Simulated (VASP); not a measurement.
MgO: vibrations by perturbation theory with RPBE

MgO:

```
Mg O
1.0
     0.00000    2.14941    2.14941
     2.14941    0.00000    2.14941
     2.14941    2.14941    0.00000
Mg O
1 1
Direct
  0.00000 0.00000 0.00000
  0.50000 0.50000 0.50000
```

```
Program                : VASP 6.6.1
Task                   : vibrations by perturbation theory
Functional             : RPBE
Potentials or basis    : VASP PAW PBE potentials, release 64 (Mg, O)
Cutoff                 : 600 eV
k mesh                 : 8 × 8 × 8
Occupations            : gaussian, width 0.01 eV
Spin                   : no spin polarisation
Dipole correction      : no
Further INCAR settings : ALGO = Normal; EDIFF = 1e-08; IBRION = 8; NSW = 1
```

The electronic dielectric tensor (diagonal) is 3.20. The born charges (mean of the diagonal) is Mg +2.00; O -2.00 e and the highest phonon frequency at Γ, LO-TO splitting left out is 346 cm⁻¹.

Phonon frequencies in cm⁻¹ (negative: imaginary):
```csv
q point,frequencies
"(0.000, 0.000, 0.000)",0 0 0 346 346 346
```

Electronic dielectric tensor:
```
3.20 0.00 0.00
0.00 3.20 0.00
0.00 0.00 3.20
```

Born effective charge tensors (e):
atom 1, Mg
```
2.00 0.00 0.00
0.00 2.00 0.00
0.00 0.00 2.00
```
atom 2, O
```
-2.00  0.00  0.00
 0.00 -2.00  0.00
 0.00  0.00 -2.00
```

It took 77 s on 1 thread of Intel Xeon 8481C, on a shared host, peak memory 0.18 GiB.

Caveat: the cell stands under pressure or tension, which shifts response properties.
